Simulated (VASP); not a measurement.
Input of a VASP 6.6.1 run:

Contents of POSCAR:

```
Zn
1.0
    2.7195443458      0.0000000000      0.0000000000
   -1.3597721729      2.3551944902      0.0000000000
    0.0000000000      0.0000000000      5.0251888951
Zn
2
Direct
    0.3333333333      0.6666666667      0.2500000000
    0.6666666667      0.3333333333      0.7500000000
```

The input INCAR.step1:

```
SYSTEM = Zn
ALGO = Normal
EDIFF = 1E-4
ENCUT = 520
GGA = PE
ISMEAR = -1
LASPH = .TRUE.
LCHARG = .FALSE.
LREAL = .FALSE.
LWAVE = .TRUE.
NBANDS = 19
NELM = 100
PREC = Accurate
SIGMA = 0.1
```

The input INCAR.step2:

```
SYSTEM = Zn
ALGO = Normal
EDIFF = 1E-7
ENCUT = 520
ISIF = 2
ISMEAR = -1
ISTART = 1
LASPH = .TRUE.
LCHARG = .FALSE.
LMIXTAU = .TRUE.
LREAL = .FALSE.
LWAVE = .FALSE.
METAGGA = R2SCAN
NBANDS = 19
NELM = 100
PREC = Accurate
SIGMA = 0.1
```

The input KPOINTS:

```
k-points
0
G
  23 23 11
  0 0 0
```

Potentials or basis: VASP PAW PBE potentials, release 64 (Zn).

Command:

```console
$ cat potpaw_PBE.64/Zn/POTCAR > POTCAR
$ cp INCAR.step1 INCAR
$ mpirun -np 1 vasp_std > vasp.out
$ cp INCAR.step2 INCAR
$ mpirun -np 1 vasp_std > vasp.out
```

(1) Predict the pressure.

(2) Estimate the band gap on the k mesh.

## Answers

(1) -7.4 GPa.

(2) zero (bands 12 and 13 overlap by 4.73 eV).

Caveat: the cell stands under tension; the PAW data sets were made with another functional, which shifts forces and pressure a little.

Time and hardware: the r2SCAN single point behind this (2 atoms in its input) needed 6.3 min of wall time on one MPI rank of Intel Xeon 6975P-C (Granite Rapids). The host was shared, so the time is rough.
